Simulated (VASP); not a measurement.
# SnO2 (C222_1) in VASP: single point with PBE+D3(BJ)

Aim: the single point of SnO2 with PBE+D3(BJ).

Program: VASP 6.6.1. These are calculated values, not measurements. Logs are shortened: lines on timing, memory, paths and dates and some standing lists are left out, and cuts for length are marked.

### Step 1. The cell of the first run

The structure is orthorhombic, space group C222_1 (No. 20). The conventional cell has a = 3.211 Å, b = 5.562 Å, c = 10.337 Å, α = 90.00°, β = 90.00°, γ = 90.00°. Sn (site symmetry 2) has 6 O at 2.11 to 2.12 Å within 2.8 Å. O (site symmetry 1) has 3 Sn at 2.11 to 2.12 Å and 3 O at 2.75 Å within 2.8 Å.

### Step 2. Single point, PBE+D3(BJ) (atoms displaced along a vibrational mode)

INCAR

```
PREC = Accurate
ENCUT = 520
EDIFF = 1E-6
ISMEAR = 0
SIGMA = 0.05
LREAL = False
LASPH = True
NELM = 80
ALGO = Normal
ISIF = 2
LWAVE = False
LCHARG = True
GGA = PE
IVDW = 12
LELF = True
LVHAR = True
NBANDS = 35
```

KPOINTS

```
Automatic mesh
0
Gamma
  12 12 4
```

POSCAR

```
SnO2
1.0
    3.2112908149      0.0000000000      0.0000000000
   -1.6056454074      2.7810594246      0.0000000000
    0.0000000000      0.0000000000     10.3366770592
Sn O
2 4
Direct
   -0.0649822401      0.0000000000      0.5000000000
    0.0649822401      0.0000000000      0.0000000000
    0.6008675808      0.3333333333      0.4018520904
    0.7324657525      0.3333333333      0.0981479096
    0.2675342475      0.6666666667      0.5981479096
    0.3991324192      0.6666666667      0.9018520904
```

Potentials or basis: VASP PAW PBE potentials, release 64 (Sn_d, O).

Run with:

```sh
cat potpaw_PBE.64/Sn_d/POTCAR potpaw_PBE.64/O/POTCAR > POTCAR
mpirun -np 1 vasp_std > vasp.out
```

OUTCAR:

```text
PREC = Accurate
   ENCUT = 520
   EDIFF = 1E-6
   ISMEAR = 0
   LREAL = False
   LASPH = True
   NELM = 80
   ISIF = 2
   GGA = PE
   IVDW = 12
 IVDW          = 12

 ion  position               nearest neighbor table
   1  0.935  0.000  0.500-   5 2.11   3 2.11   5 2.11   3 2.11   3 2.12   5 2.12
   2  0.065  0.000  0.000-   4 2.11   6 2.11   4 2.11   6 2.11   6 2.12   4 2.12
   3  0.601  0.333  0.402-   1 2.11   1 2.11   1 2.12
   4  0.732  0.333  0.098-   2 2.11   2 2.11   2 2.12
   5  0.268  0.667  0.598-   1 2.11   1 2.11   1 2.12
   6  0.399  0.667  0.902-   2 2.11   2 2.11   2 2.12

  LATTYP: Found a hexagonal cell.
 ALAT       =     3.2112908149
 C/A-ratio  =     3.2188542412

  Lattice vectors:

 A1 = (   3.2112908149,   0.0000000000,   0.0000000000)
 A2 = (  -1.6056454074,   2.7810594246,   0.0000000000)
 A3 = (   0.0000000000,   0.0000000000,  10.3366770592)

Analysis of symmetry for initial positions (statically):
=====================================================================
 Subroutine PRICEL returns:
 Original cell was already a primitive cell.

 Routine SETGRP: Setting up the symmetry group for a
 hexagonal supercell.

 Subroutine GETGRP returns: Found  4 space group operations
 (whereof  2 operations were pure point group operations)
 out of a pool of 24 trial point group operations.

The static configuration has the point symmetry C_2 .
 The point group associated with its full space group is D_2 .

Analysis of symmetry for dynamics (positions and initial velocities):
=====================================================================
 Subroutine PRICEL returns:
 Original cell was already a primitive cell.

 Routine SETGRP: Setting up the symmetry group for a
 hexagonal supercell.

 Subroutine GETGRP returns: Found  4 space group operations
 (whereof  2 operations were pure point group operations)
 out of a pool of 24 trial point group operations.

The dynamic configuration has the point symmetry C_2 .
 The point group associated with its full space group is D_2 .

 Subroutine INISYM returns: Found  4 space group operations
 (whereof  2 operations are pure point group operations),
 and found     1 'primitive' translations

----------------------------------------------------------------------------------------

                                     Primitive cell

  volume of cell :      92.3147

  direct lattice vectors                    reciprocal lattice vectors
     3.211290815  0.000000000  0.000000000     0.311401258  0.179787600  0.000000000
    -1.605645407  2.781059425  0.000000000     0.000000000  0.359575200  0.000000000
     0.000000000  0.000000000 10.336677059     0.000000000  0.000000000  0.096742889

  length of vectors
     3.211290815  3.211290815 10.336677059     0.359575200  0.359575200  0.096742889

  position of ions in fractional coordinates (direct lattice)
     0.935017760  0.000000000  0.500000000
     0.064982240  0.000000000  0.000000000
     0.600867581  0.333333333  0.401852090
     0.732465752  0.333333333  0.098147910
     0.267534248  0.666666667  0.598147910
     0.399132419  0.666666667  0.901852090

  ion indices of the primitive-cell ions
   primitive index   ion index
                 1           1
                 2           2
                 3           3
                 4           4
                 5           5
                 6           6

----------------------------------------------------------------------------------------

 KPOINTS: Automatic mesh

Automatic generation of k-mesh.
 Grid dimensions read from file:
 generate k-points for:   12   12    4

 Generating k-lattice:

  Cartesian coordinates                     Fractional coordinates (reciprocal lattice)
     0.025950105  0.014982300  0.000000000     0.083333333  0.000000000  0.000000000
     0.000000000  0.029964600  0.000000000     0.000000000  0.083333333  0.000000000
     0.000000000  0.000000000  0.024185722     0.000000000  0.000000000  0.250000000

  Length of vectors
     0.029964600  0.029964600  0.024185722

  Shift w.r.t. Gamma in fractional coordinates (k-lattice)
     0.000000000  0.000000000  0.000000000

 Subroutine IBZKPT returns following result:
 ===========================================

 Found    129 irreducible k-points:

 Following reciprocal coordinates:
            Coordinates               Weight
  0.000000  0.000000  0.000000      1.000000
  0.083333  0.000000  0.000000      4.000000
  0.000000  0.083333  0.000000      2.000000
  0.166667  0.000000  0.000000      4.000000
  0.000000  0.166667  0.000000      2.000000
  0.250000  0.000000  0.000000      4.000000
[... 16 lines left out ...]
 -0.083333  0.416667  0.000000      4.000000
 -0.416667  0.333333  0.000000      4.000000
 [... further k-points ...]
   k-points           NKPTS =    129   k-points in BZ     NKDIM =    129   number of bands    NBANDS=     35
   number of dos      NEDOS =    301   number of ions     NIONS =      6
   total plane-waves  NPLWV =  46080
   dimension x,y,z NGX =    24 NGY =   24 NGZ =   80
   dimension x,y,z NGXF=    48 NGYF=   48 NGZF=  160
   ions per type =               2   4
   NGX,Y,Z   is equivalent  to a cutoff of  12.42, 12.42, 12.87 a.u.
   NGXF,Y,Z  is equivalent  to a cutoff of  24.85, 24.85, 25.73 a.u.
 SYSTEM =  unknown system
   PREC   = accura    normal or accurate (medium, high low for compatibility)
   ISTART =      0    job   : 0-new  1-cont  2-samecut
   ICHARG =      2    charge: 1-file 2-atom 10-const
   ISPIN  =      1    spin polarized calculation?
   LNONCOLLINEAR =      F non collinear calculations
   LSORBIT =      F    spin-orbit coupling
   LASPH  =      T    aspherical Exc in radial PAW
   ENCUT  =  520.0 eV  38.22 Ry    6.18 a.u.   5.97  5.97 19.22*2*pi/ulx,y,z
   NELM   =     80;   NELMIN=  2; NELMDL= -5     # of ELM steps
   EDIFF  = 0.1E-05   stopping-criterion for ELM
   LREAL  =      F    real-space projection
   EDIFFG = 0.1E-04   stopping-criterion for IOM
   NSW    =      0    number of steps for IOM
   IBRION =     -1    ionic relax: 0-MD 1-quasi-New 2-CG
   NFREE  =      0    steps in history (QN), initial steepest desc. (CG)
   ISIF   =      2    stress and relaxation
   ISYM   =      2    0-nonsym 1-usesym 2-fastsym
   POTIM  = 0.5000    time-step for ionic-motion
   TEBEG  =    0.0;   TEEND  =   0.0 temperature during run
   PSTRESS=    0.0 pullay stress
   NELECT =      52.0000    total number of electrons
   NUPDOWN=      -1.0000    fix difference up-down
   EMIN   =  10.00;   EMAX   =-10.00  energy-range for DOS
   EFERMI =   0.00;   METHOD = LEGACY
   ISMEAR =     0;   SIGMA  =   0.05  broadening in eV -4-tet -1-fermi 0-gaus
   EFERMI_NEDOS =   21; number of points for ismear=-14 and -15
   IALGO  =     38    algorithm
   IMIX   =      4    mixing-type and parameters
     AMIX     =   0.40;   BMIX     =  1.00
     AMIX_MAG =   1.60;   BMIX_MAG =  1.00
  volume/ion in A,a.u.               =      15.39       103.83
  Fermi-wavevector in a.u.,A,eV,Ry     =   1.352028  2.554962 24.871171  1.827980
  Thomas-Fermi vector in A             =   2.479401
   LORBIT       =      0    0 simple, 1 ext, 2 COOP (PROOUT), +10 PAW based schemes
   GGA     = PE    functional components
   LHFCALC =     F    Hartree Fock is set to
   AEXX    =    0.0000 exact exchange contribution
   IVDW    =    12    specifies the selected vdW correction
   LEPSILON=     F    determine dielectric tensor
   LRPA    =     F    only Hartree local field effects (RPA)
 non-spin polarized calculation
 Gauss-broadening in eV      SIGMA  =   0.05
  energy-cutoff  :      520.00
  volume of cell :       92.31
 maximum number of plane-waves:      2520
   NGX = 11   NGY = 11   NGZ = 39

 number of electron      51.9999988 magnetization

 Free energy of the ion-electron system (eV)
  ---------------------------------------------------
  ext. energy  EPLUGINS =         0.00000000
  ---------------------------------------------------
  free energy    TOTEN  =       -36.31458431 eV

  energy without entropy =      -36.31458431  energy(sigma->0) =      -36.31458431

 E-fermi :   2.9933     XC(G=0):  -9.5250

 val. band max:        2.6959898748   @ k =  -0.1667   0.4167   0.0000
 cond. band min:       4.7767816804   @ k =   0.0000   0.0000   0.0000
 fundamental gap:      2.0807918057
 Fermi energy:         2.9933010186

 k-point     1 :       0.0000    0.0000    0.0000
  band No.  band energies     occupation
      1     -17.3884      2.00000
      2     -17.3871      2.00000
      3     -17.1581      2.00000
      4     -17.1580      2.00000
      5     -17.1580      2.00000
      6     -17.1579      2.00000
[... 27 lines left out ...]
     34      13.8888      0.00000
     35      13.9514      0.00000

 k-point     2 :       0.0833    0.0000    0.0000
  band No.  band energies     occupation
      1     -17.3608      2.00000
      2     -17.3596      2.00000
      3     -17.2153      2.00000
      4     -17.2145      2.00000
      5     -17.1427      2.00000
      6     -17.1426      2.00000
[... 27 lines left out ...]
     34      14.0255      0.00000
     35      14.0338      0.00000

 k-point     3 :       0.0000    0.0833    0.0000
  band No.  band energies     occupation
      1     -17.3609      2.00000
      2     -17.3596      2.00000
      3     -17.2154      2.00000
      4     -17.2146      2.00000
      5     -17.1426      2.00000
      6     -17.1426      2.00000
[... 27 lines left out ...]
     34      14.0223      0.00000
     35      14.0566      0.00000
[... 723 lines left out ...]
 k-point    23 :      -0.0833    0.4167    0.0000
  band No.  band energies     occupation
      1     -17.8563      2.00000
      2     -17.8519      2.00000
      3     -17.1384      2.00000
      4     -17.1376      2.00000
      5     -17.0868      2.00000
      6     -17.0863      2.00000
[... 27 lines left out ...]
     34      14.5265      0.00000
     35      14.6486      0.00000

 k-point    24 :      -0.4167    0.3333    0.0000
  band No.  band energies     occupation
      1     -17.8562      2.00000
      2     -17.8519      2.00000
      3     -17.1384      2.00000
      4     -17.1377      2.00000
      5     -17.0869      2.00000
      6     -17.0865      2.00000
[... 27 lines left out ...]
     34      14.5125      0.00000
     35      14.6469      0.00000

 [... further k-points ...]

------------------------ aborting loop because EDIFF is reached ----------------------------------------

 Edisp (eV)   -0.98730

 E8    (eV) :    -0.3865

  FORCE on cell =-STRESS in cart. coord.  units (eV):
  Direction    XX          YY          ZZ          XY          YZ          ZX
  --------------------------------------------------------------------------------------
  -------------------------------------------------------------------------------------
  Total       0.47116     0.43605     0.00600     0.00000     0.00000     0.00000
  in kB       8.17721     7.56790     0.10412     0.00000     0.00000     0.00000
  external pressure =        5.28 kB  Pullay stress =        0.00 kB

 VOLUME and BASIS-vectors are now :
 -----------------------------------------------------------------------------
  energy-cutoff  :      520.00
  volume of cell :       92.31
      direct lattice vectors                 reciprocal lattice vectors
     3.211290815  0.000000000  0.000000000     0.311401258  0.179787600  0.000000000
    -1.605645407  2.781059425  0.000000000     0.000000000  0.359575200  0.000000000
     0.000000000  0.000000000 10.336677059     0.000000000  0.000000000  0.096742889

 POSITION                                       TOTAL-FORCE (eV/Angst)
 -----------------------------------------------------------------------------------
      3.00261      0.00000      5.16834        -0.041411      0.000000      0.000000
      0.20868      0.00000      0.00000         0.041411      0.000000      0.000000
      1.39435      0.92702      4.15382        -0.002349     -0.001353     -0.065890
      1.81695      0.92702      1.01452         0.002349     -0.001353      0.065890
     -0.21130      1.85404      6.18286        -0.002349      0.001353      0.065890
      0.21130      1.85404      9.32215         0.002349      0.001353     -0.065890
 -----------------------------------------------------------------------------------
    total drift:                                0.000000     -0.000000      0.000000

  FREE ENERGIE OF THE ION-ELECTRON SYSTEM (eV)
  ---------------------------------------------------
  free  energy   TOTEN  =       -37.3018836206 eV

  energy  without entropy=      -37.3018836206  energy(sigma->0) =      -37.30188362
```

Wall time 3.1 min (1 thread of Intel Xeon Platinum 8488C (Sapphire Rapids), shared host); peak memory 0.44 GiB.

What came out:

```
Free energy                : -37.3019 eV
Pressure                   : 0.5 GPa
Largest force              : 0.066 eV/Å
Band gap on the k mesh     : 2.08 eV (least direct gap 2.44 eV)
Dispersion energy per atom : -0.165 eV
```

Forces on the atoms (eV/Å):
```
Sn  -0.041  0.000  0.000
Sn   0.041  0.000  0.000
O   -0.002 -0.001 -0.066
O    0.002 -0.001  0.066
O   -0.002  0.001  0.066
O    0.002  0.001 -0.066
```

Caveat: the cell differs from its parent crystal (atoms displaced along a vibrational mode); spin-orbit coupling is left out, which moves the levels of the heavy elements.
